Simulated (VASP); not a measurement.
Write the native input for VASP 6.6.1 that does the following.

```
Task                   : single point
Functional             : PBE
Potentials or basis    : VASP PAW PBE potentials, release 64 (Zn, Cd, N)
Cutoff                 : 600 eV
k mesh                 : 4 × 4 × 2
Occupations            : gaussian, width 0.15 eV
Spin                   : no spin polarisation
Dipole correction      : no
Further INCAR settings : ALGO = Normal; EDIFF = 1e-06; NBANDS = 31
```

The structure of Zn2CdN2 lies in POSCAR:

```
Zn2CdN2
1.0
    2.9886424790     -1.7454347146     -0.0200395859
    2.9886424790      1.7454347146     -0.0200395859
   -0.0583699077      0.0000000000      6.0591584838
Zn Cd N
2 1 2
Direct
    0.3336434612      0.3336434612      0.1471598068
    0.6663565388      0.6663565388      0.8528401932
    0.0000000000      0.0000000000      0.5000000000
    0.3293533680      0.3293533680      0.7664018463
    0.6706466320      0.6706466320      0.2335981537
```

The cell was generated, and may not be a known phase.

One way to write it, as run:

INCAR

```
  PREC = Accurate
  ENCUT = 600
  EDIFF = 1E-6
  ISMEAR = 0
  SIGMA = 0.15
  LREAL = F
  LASPH = T
  NELM = 120
  ALGO = Normal
  ISIF = 2
  LWAVE = F
  LCHARG = F
  GGA = PE
  NBANDS = 31
  GGA_COMPAT = F
```

KPOINTS

```
regular mesh
0
Gamma
  4 4 2
```

Potentials or basis: VASP PAW PBE potentials, release 64 (Zn, Cd, N).

Launch:

```bash
$ cat potpaw_PBE.64/Zn/POTCAR potpaw_PBE.64/Cd/POTCAR potpaw_PBE.64/N/POTCAR > POTCAR
$ mpirun -np 1 vasp_std > vasp.out
```

Results of the run:

```yaml
Pressure: 0.5 GPa
Largest_force: 0.022 eV/Å
Band_gap_on_the_k_mesh: zero (bands 23 and 24 overlap by 0.27 eV)
```

Caveat: the k points lie up to 0.52 Å⁻¹ apart; semilocal functionals underestimate gaps, and a narrow one can read as zero.

Wall time 34 s on 1 thread of Intel(R) Xeon(R) Processor (Emerald Rapids), on a shared host, peak memory 0.2 GiB.
